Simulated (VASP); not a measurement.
# AlB3P4 (I-42m) in VASP: further runs

AlB3P4 is run at these levels: PBE; tasks: single point.

Program: VASP 6.6.1. These are calculated values, not measurements. Logs are shortened: lines on timing, memory, paths and dates and some standing lists are left out, and cuts for length are marked.

### 1 The cell of the first run

The structure is tetragonal, space group I-42m (No. 121). Conventional cell: a = 4.810 Å, b = 4.810 Å, c = 9.562 Å, α = 90.00°, β = 90.00°, γ = 90.00°. Al (site symmetry -42m) has 4 P at 2.28 Å within 3.0 Å. B (site symmetry -42m) has 4 P at 1.99 Å within 2.6 Å. Within 2.7 Å of B (site symmetry -4) lie 4 P at 2.04 Å. Within 2.6 Å of P (site symmetry m) lie 3 B at 1.99 to 2.04 Å and 1 Al at 2.28 Å.

The cell was generated, and may not be a known phase.

### 2 Single point, PBE

INCAR

```
PREC = Accurate ; ENCUT = 500
EDIFF = 1E-6 ; ISMEAR = 0
SIGMA = 0.1 ; LREAL = False
LASPH = True ; NELM = 120
ALGO = Normal ; ISIF = 2
LWAVE = False ; LCHARG = False
GGA = PE ; NBANDS = 26
GGA_COMPAT = False
```

KPOINTS

```
regular mesh
0
Gamma
  6 6 6
```

POSCAR

```
AlB3P4
1.0
   -2.4050268155      2.4050268155      4.7809155621
    2.4050268155     -2.4050268155      4.7809155621
    2.4050268155      2.4050268155     -4.7809155621
Al B P
1 3 4
Direct
    0.0000000000      0.0000000000      0.0000000000
    0.5000000000      0.5000000000      0.0000000000
    0.7500000000      0.2500000000      0.5000000000
    0.2500000000      0.7500000000      0.5000000000
    0.1427132504      0.5881569444      0.0000000000
    0.5881569444      0.1427132504      0.0000000000
    0.8572867496      0.8572867496      0.4454436939
    0.4118430556      0.4118430556      0.5545563061
```

Potentials or basis: VASP PAW PBE potentials, release 64 (Al, B, P).

On the command line:

```console
> cat potpaw_PBE.64/Al/POTCAR potpaw_PBE.64/B/POTCAR potpaw_PBE.64/P/POTCAR > POTCAR
> mpirun -np 1 vasp_std > vasp.out
```

OUTCAR:

```text
PREC = Accurate
   ENCUT = 500
   EDIFF = 1E-6
   ISMEAR = 0
   LREAL = False
   LASPH = True
   NELM = 120
   ISIF = 2
   GGA = PE

 ion  position               nearest neighbor table
   1  0.000  0.000  0.000-   5 2.28   6 2.28   8 2.28   7 2.28
   2  0.500  0.500  0.000-   8 1.99   6 1.99   5 1.99   7 1.99
   3  0.750  0.250  0.500-   7 2.04   5 2.04   6 2.04   8 2.04
   4  0.250  0.750  0.500-   7 2.04   6 2.04   5 2.04   8 2.04
   5  0.143  0.588  0.000-   2 1.99   4 2.04   3 2.04   1 2.28
   6  0.588  0.143  0.000-   2 1.99   3 2.04   4 2.04   1 2.28
   7  0.857  0.857  0.445-   2 1.99   3 2.04   4 2.04   1 2.28
   8  0.412  0.412  0.555-   2 1.99   3 2.04   4 2.04   1 2.28

  LATTYP: Found a body centered tetragonal cell.
 ALAT       =     4.8100536310
 C/A-ratio  =     1.9878845139

  Lattice vectors:

 A1 = (  -2.4050268155,   2.4050268155,   4.7809155621)
 A2 = (   2.4050268155,  -2.4050268155,   4.7809155621)
 A3 = (   2.4050268155,   2.4050268155,  -4.7809155621)

Analysis of symmetry for initial positions (statically):
=====================================================================
 Subroutine PRICEL returns:
 Original cell was already a primitive cell.

 Routine SETGRP: Setting up the symmetry group for a
 body centered tetragonal supercell.

 Subroutine GETGRP returns: Found  8 space group operations
 (whereof  8 operations were pure point group operations)
 out of a pool of 16 trial point group operations.

The static configuration has the point symmetry D_2d.

Analysis of symmetry for dynamics (positions and initial velocities):
=====================================================================
 Subroutine PRICEL returns:
 Original cell was already a primitive cell.

 Routine SETGRP: Setting up the symmetry group for a
 body centered tetragonal supercell.

 Subroutine GETGRP returns: Found  8 space group operations
 (whereof  8 operations were pure point group operations)
 out of a pool of 16 trial point group operations.

The dynamic configuration has the point symmetry D_2d.

 Subroutine INISYM returns: Found  8 space group operations
 (whereof  8 operations are pure point group operations),
 and found     1 'primitive' translations

----------------------------------------------------------------------------------------

                                     Primitive cell

  volume of cell :     110.6142

  direct lattice vectors                    reciprocal lattice vectors
    -2.405026815  2.405026815  4.780915562     0.000000000  0.207897890  0.104582479
     2.405026815 -2.405026815  4.780915562     0.207897890  0.000000000  0.104582479
     2.405026815  2.405026815 -4.780915562     0.207897890  0.207897890  0.000000000

  length of vectors
     5.867321499  5.867321499  5.867321499     0.232720922  0.232720922  0.294012015

  position of ions in fractional coordinates (direct lattice)
     0.000000000  0.000000000  0.000000000
     0.500000000  0.500000000  0.000000000
     0.750000000  0.250000000  0.500000000
     0.250000000  0.750000000  0.500000000
     0.142713250  0.588156944  0.000000000
     0.588156944  0.142713250  0.000000000
     0.857286750  0.857286750  0.445443694
     0.411843056  0.411843056  0.554556306

  ion indices of the primitive-cell ions
   primitive index   ion index
                 1           1
                 2           2
                 3           3
                 4           4
                 5           5
                 6           6
                 7           7
                 8           8

----------------------------------------------------------------------------------------

 KPOINTS: regular mesh

Automatic generation of k-mesh.
 Grid dimensions read from file:
 generate k-points for:    6    6    6

 Generating k-lattice:

  Cartesian coordinates                     Fractional coordinates (reciprocal lattice)
     0.000000000  0.034649648  0.017430413     0.166666667  0.000000000  0.000000000
     0.034649648  0.000000000  0.017430413     0.000000000  0.166666667  0.000000000
     0.034649648  0.034649648  0.000000000     0.000000000  0.000000000  0.166666667

  Length of vectors
     0.038786820  0.038786820  0.049002003

  Shift w.r.t. Gamma in fractional coordinates (k-lattice)
     0.000000000  0.000000000  0.000000000

 Subroutine IBZKPT returns following result:
 ===========================================

 Found     30 irreducible k-points:

 Following reciprocal coordinates:
            Coordinates               Weight
  0.000000  0.000000  0.000000      1.000000
  0.166667  0.000000 -0.000000      8.000000
  0.333333  0.000000  0.000000      8.000000
  0.500000  0.000000  0.000000      4.000000
  0.166667  0.166667 -0.000000      8.000000
  0.333333  0.166667  0.000000     16.000000
[... 16 lines left out ...]
 -0.333333 -0.333333  0.166667      8.000000
 -0.166667 -0.333333  0.166667      8.000000
 [... further k-points ...]
   k-points           NKPTS =     30   k-points in BZ     NKDIM =     30   number of bands    NBANDS=     26
   number of dos      NEDOS =    301   number of ions     NIONS =      8
   total plane-waves  NPLWV = 110592
   dimension x,y,z NGX =    48 NGY =   48 NGZ =   48
   dimension x,y,z NGXF=    96 NGYF=   96 NGZF=   96
   ions per type =               1   3   4
   NGX,Y,Z   is equivalent  to a cutoff of  13.60, 13.60, 13.60 a.u.
   NGXF,Y,Z  is equivalent  to a cutoff of  27.20, 27.20, 27.20 a.u.
 SYSTEM =  unknown system
   PREC   = accura    normal or accurate (medium, high low for compatibility)
   ISTART =      0    job   : 0-new  1-cont  2-samecut
   ICHARG =      2    charge: 1-file 2-atom 10-const
   ISPIN  =      1    spin polarized calculation?
   LNONCOLLINEAR =      F non collinear calculations
   LSORBIT =      F    spin-orbit coupling
   LASPH  =      T    aspherical Exc in radial PAW
   ENCUT  =  500.0 eV  36.75 Ry    6.06 a.u.  10.70 10.70 10.70*2*pi/ulx,y,z
   NELM   =    120;   NELMIN=  2; NELMDL= -5     # of ELM steps
   EDIFF  = 0.1E-05   stopping-criterion for ELM
   LREAL  =      F    real-space projection
   EDIFFG = 0.1E-04   stopping-criterion for IOM
   NSW    =      0    number of steps for IOM
   IBRION =     -1    ionic relax: 0-MD 1-quasi-New 2-CG
   NFREE  =      0    steps in history (QN), initial steepest desc. (CG)
   ISIF   =      2    stress and relaxation
   ISYM   =      2    0-nonsym 1-usesym 2-fastsym
   POTIM  = 0.5000    time-step for ionic-motion
   TEBEG  =    0.0;   TEEND  =   0.0 temperature during run
   PSTRESS=    0.0 pullay stress
   NELECT =      32.0000    total number of electrons
   NUPDOWN=      -1.0000    fix difference up-down
   EMIN   =  10.00;   EMAX   =-10.00  energy-range for DOS
   EFERMI =   0.00;   METHOD = LEGACY
   ISMEAR =     0;   SIGMA  =   0.10  broadening in eV -4-tet -1-fermi 0-gaus
   EFERMI_NEDOS =   21; number of points for ismear=-14 and -15
   IALGO  =     38    algorithm
   IMIX   =      4    mixing-type and parameters
     AMIX     =   0.40;   BMIX     =  1.00
     AMIX_MAG =   1.60;   BMIX_MAG =  1.00
  volume/ion in A,a.u.               =      13.83        93.31
  Fermi-wavevector in a.u.,A,eV,Ry     =   1.082733  2.046068 15.950242  1.172310
  Thomas-Fermi vector in A             =   2.218781
   LORBIT       =      0    0 simple, 1 ext, 2 COOP (PROOUT), +10 PAW based schemes
   GGA     = PE    functional components
   LHFCALC =     F    Hartree Fock is set to
   AEXX    =    0.0000 exact exchange contribution
   IVDW    =     0    specifies the selected vdW correction
   LEPSILON=     F    determine dielectric tensor
   LRPA    =     F    only Hartree local field effects (RPA)
 non-spin polarized calculation
 Gauss-broadening in eV      SIGMA  =   0.10
  energy-cutoff  :      500.00
  volume of cell :      110.61
 maximum number of plane-waves:      2829
 NGX is ok and might be reduce to    48
   NGX = 21   NGY = 21   NGZ = 21

 number of electron      32.0000000 magnetization

 Free energy of the ion-electron system (eV)
  ---------------------------------------------------
  ext. energy  EPLUGINS =         0.00000000
  ---------------------------------------------------
  free energy    TOTEN  =       -47.60308659 eV

  energy without entropy =      -47.60308659  energy(sigma->0) =      -47.60308659

 E-fermi :   7.1805     XC(G=0): -10.3624

 val. band max:        6.7436821399   @ k =   0.0000   0.0000   0.0000
 cond. band min:       7.6813674245   @ k =   0.0000   0.0000   0.0000
 fundamental gap:      0.9376852846
 Fermi energy:         7.1804800830

 k-point     1 :       0.0000    0.0000    0.0000
  band No.  band energies     occupation
      1      -7.7925      2.00000
      2      -3.7377      2.00000
      3      -3.4643      2.00000
      4      -3.4643      2.00000
      5      -1.7570      2.00000
      6      -1.3546      2.00000
[... 18 lines left out ...]
     25      12.2783      0.00000
     26      12.6555      0.00000

 k-point     2 :       0.1667    0.0000   -0.0000
  band No.  band energies     occupation
      1      -7.6153      2.00000
      2      -4.1032      2.00000
      3      -3.7516      2.00000
      4      -3.6582      2.00000
      5      -1.4400      2.00000
      6      -1.0382      2.00000
[... 18 lines left out ...]
     25      12.6199      0.00000
     26      12.9417      0.00000

 k-point     3 :       0.3333    0.0000    0.0000
  band No.  band energies     occupation
      1      -7.0997      2.00000
      2      -5.1149      2.00000
      3      -4.0406      2.00000
      4      -3.9164      2.00000
      5      -1.0982      2.00000
      6      -0.2770      2.00000
[... 18 lines left out ...]
     25      12.4769      0.00000
     26      13.1730      0.00000

 k-point     4 :       0.5000    0.0000    0.0000
  band No.  band energies     occupation
      1      -6.4785      2.00000
      2      -5.9590      2.00000
      3      -4.1487      2.00000
      4      -4.0191      2.00000
      5      -1.0028      2.00000
      6       0.1613      2.00000
[... 18 lines left out ...]
     25      12.7762      0.00000
     26      12.9167      0.00000

 k-point     5 :       0.1667    0.1667   -0.0000
  band No.  band energies     occupation
      1      -7.3715      2.00000
      2      -4.4401      2.00000
      3      -4.1275      2.00000
      4      -3.8489      2.00000
      5      -1.0633      2.00000
      6      -0.9399      2.00000
[... 18 lines left out ...]
     25      12.5232      0.00000
     26      13.5222      0.00000

 k-point     6 :       0.3333    0.1667    0.0000
  band No.  band energies     occupation
      1      -6.8054      2.00000
      2      -5.2321      2.00000
      3      -4.4617      2.00000
      4      -4.0182      2.00000
      5      -1.0624      2.00000
      6      -0.4331      2.00000
[... 427 lines left out ...]
 k-point    21 :      -0.3333    0.5000    0.1667
  band No.  band energies     occupation
      1      -6.3284      2.00000
      2      -5.6929      2.00000
      3      -4.9653      2.00000
      4      -3.9945      2.00000
      5      -0.6083      2.00000
      6      -0.0308      2.00000
[... 18 lines left out ...]
     25      12.1388      0.00000
     26      12.9697      0.00000

 k-point    22 :      -0.1667    0.5000    0.1667
  band No.  band energies     occupation
      1      -6.7155      2.00000
      2      -5.5480      2.00000
      3      -4.7740      2.00000
      4      -3.6197      2.00000
      5      -0.9801      2.00000
      6       0.2292      2.00000
[... 18 lines left out ...]
     25      12.3111      0.00000
     26      12.7480      0.00000

 k-point    23 :      -0.3333   -0.3333    0.1667
  band No.  band energies     occupation
      1      -6.9697      2.00000
      2      -5.3448      2.00000
      3      -4.2603      2.00000
      4      -4.0321      2.00000
      5      -0.7789      2.00000
      6      -0.2741      2.00000
[... 18 lines left out ...]
     25      11.7768      0.00000
     26      13.6579      0.00000

 k-point    24 :      -0.1667   -0.3333    0.1667
  band No.  band energies     occupation
      1      -7.3380      2.00000
      2      -4.9317      2.00000
      3      -4.0985      2.00000
      4      -3.5929      2.00000
      5      -1.1895      2.00000
      6      -0.4916      2.00000
[... 18 lines left out ...]
     25      11.4947      0.00000
     26      13.4621      0.00000

 [... further k-points ...]

------------------------ aborting loop because EDIFF is reached ----------------------------------------

  FORCE on cell =-STRESS in cart. coord.  units (eV):
  Direction    XX          YY          ZZ          XY          YZ          ZX
  --------------------------------------------------------------------------------------
  -------------------------------------------------------------------------------------
  Total       -0.1483291     -0.1483291     -0.1572504      0.0000000      0.0000000      0.0000000
  in kB       -2.1484543     -2.1484543     -2.2776735      0.0000000      0.0000000      0.0000000
  external PRESSURE =      -2.1915274 kB  Pullay stress =       0.0000000 kB

 VOLUME and BASIS-vectors are now :
 -----------------------------------------------------------------------------
  energy-cutoff  :      500.00
  volume of cell :      110.61
      direct lattice vectors                 reciprocal lattice vectors
    -2.405026815  2.405026815  4.780915562     0.000000000  0.207897890  0.104582479
     2.405026815 -2.405026815  4.780915562     0.207897890  0.000000000  0.104582479
     2.405026815  2.405026815 -4.780915562     0.207897890  0.207897890  0.000000000

 POSITION                                       TOTAL-FORCE (eV/Angst)
 -----------------------------------------------------------------------------------
      0.00000      0.00000      0.00000         0.000000     -0.000000     -0.000000
      0.00000      0.00000      4.78092         0.000000     -0.000000     -0.000000
     -0.00000      2.40503      2.39046        -0.000000     -0.000000     -0.000000
      2.40503     -0.00000      2.39046         0.000000     -0.000000     -0.000000
      1.07130     -1.07130      3.49423         0.006126     -0.006126      0.005534
     -1.07130      1.07130      3.49423        -0.006126      0.006126      0.005534
      1.07130      1.07130      6.06760         0.006126      0.006126     -0.005534
      1.33372      1.33372      1.28669        -0.006126     -0.006126     -0.005534
 -----------------------------------------------------------------------------------
    total drift:                               -0.000000     -0.000000     -0.000000

  FREE ENERGIE OF THE ION-ELECTRON SYSTEM (eV)
  ---------------------------------------------------
  free  energy   TOTEN  =       -47.6030865905 eV

  energy  without entropy=      -47.6030865905  energy(sigma->0) =      -47.60308659
```

Run time: 1.8 min. Hardware: 1 thread of Intel Xeon 8481C, shared host; peak memory 0.33 GiB.

What came out:

```yaml
Free_energy: -47.6031 eV
Pressure: -0.2 GPa
Largest_force: 0.010 eV/Å
Band_gap_on_the_k_mesh: 0.94 eV
```

Forces on the atoms (eV/Å):
```
Al   0.000  0.000  0.000
B    0.000  0.000  0.000
B    0.000  0.000  0.000
B    0.000  0.000  0.000
P    0.006 -0.006  0.006
P   -0.006  0.006  0.006
P    0.006  0.006 -0.006
P   -0.006 -0.006 -0.006
```

Levels at points of the mesh, in eV from the valence-band top:
```tsv
k point	band 14	band 15	band 16	band 17	band 18	band 19
(0.00, 0.00, 0.00)	-0.29	0.00	0.00	0.94	1.14	3.15
(0.50, 0.00, 0.00)	-2.38	-1.86	-1.56	2.99	3.15	3.65
(0.50, 0.50, 0.00)	-1.76	-0.92	-0.90	2.31	2.98	3.15
(0.50, 0.50, 0.50)	-2.85	-1.66	-1.66	1.33	1.45	1.45
```

A k mesh can miss the band edges.

(Continued in part 2 of 2.)
